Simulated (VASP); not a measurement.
A run of VASP 6.6.1:

Contents of INCAR:

```
PREC = Accurate ; ENCUT = 750
EDIFF = 1E-7 ; ISMEAR = 0
SIGMA = 0.02 ; LREAL = F
LASPH = T ; NELM = 120
ALGO = Normal ; ISIF = 3
LWAVE = F ; LCHARG = F
GGA = PE ; IBRION = 2
NSW = 100 ; EDIFFG = -0.01
GGA_COMPAT = F ; NELMIN = 4
```

File KPOINTS:

```
regular mesh
0
Gamma
  12 12 6
```

The input POSCAR:

```
LiCl
1.0
    1.9588787102     -3.4671523080      0.0000000000
    1.9588787102      3.4671523080      0.0000000000
    0.0000000000      0.0000000000      8.3709347763
Li Cl
2 2
Direct
    0.4234860851      0.5765139149      0.2500000000
    0.5765139149      0.4234860851      0.7500000000
    0.9060830418      0.0939169582      0.7500000000
    0.0939169582      0.9060830418      0.2500000000
```

Potentials or basis: VASP PAW PBE potentials, release 64 (Li_sv, Cl).

Launch:

```sh
$ cat potpaw_PBE.64/Li_sv/POTCAR potpaw_PBE.64/Cl/POTCAR > POTCAR
$ mpirun -np 1 vasp_std > vasp.out
```

Hardware: 1 thread of Intel(R) Xeon(R) 6975P-C (Granite Rapids), on a shared host.

Task: Estimate the wall time of this run.

Result: Run time: 31 min on 1 thread of Intel(R) Xeon(R) 6975P-C (Granite Rapids), with other jobs on the host, peak memory 0.65 GiB. Counts: scf iterations 123, k points 172, ion steps 15.
